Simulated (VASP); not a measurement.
Write the native input for VASP 6.6.1 that does the following.

```yaml
Task: single point
Functional: PBE
Potentials_or_basis: VASP PAW PBE potentials, release 64 (W_sv, C)
Cutoff: 600 eV
k_mesh: 4 × 4 × 4
Occupations: gaussian, width 0.2 eV
Spin: no spin polarisation
Dipole_correction: no
Further_INCAR_settings: ALGO = Normal; EDIFF = 1e-06; NBANDS = 28
```

The structure of W2C3 lies in POSCAR:

```
W2C3
1.0
    5.3810073564      0.0000000031      0.0000000000
   -2.6905036809      4.6600890671      0.0000000000
    0.0000000000      0.0000000000      2.8354518591
W C
2 3
Direct
    0.3333333333      0.6666666667      0.4932123439
    0.6666666667      0.3333333333      0.5067876561
    0.5000000000      0.0000000000      0.0000000000
    0.0000000000      0.5000000000      0.0000000000
    0.5000000000      0.5000000000      0.0000000000
```

The cell was generated, and may not be a known phase.

The input as run:

INCAR

```
SYSTEM = W2C3
PREC = Accurate
ENCUT = 600
EDIFF = 1E-6
ISMEAR = 0
SIGMA = 0.2
LREAL = .FALSE.
LASPH = .TRUE.
NELM = 120
ALGO = Normal
ISIF = 2
LWAVE = .FALSE.
LCHARG = .FALSE.
GGA = PE
NBANDS = 28
GGA_COMPAT = .FALSE.
```

KPOINTS

```
regular mesh
0
G
  4 4 4
  0 0 0
```

Potentials or basis: VASP PAW PBE potentials, release 64 (W_sv, C).

The run is started by

```bash
$ cat potpaw_PBE.64/W_sv/POTCAR potpaw_PBE.64/C/POTCAR > POTCAR
$ mpirun -np 1 vasp_std > vasp.out
```

It gave:

```json
{
 "Pressure": "0.8 GPa",
 "Largest force": "0.014 eV/Å",
 "Band gap on the k mesh": "zero (bands 20 and 21 overlap by 1.02 eV)"
}
```

Caveat: the k points lie up to 0.55 Å⁻¹ apart, too coarse for converged energies and pressures of a metal; spin-orbit coupling is left out, which moves the levels of the heavy elements.

Wall time 21 s on 1 thread of Intel(R) Xeon(R) Processor (Emerald Rapids), on a shared host, peak memory 0.23 GiB.
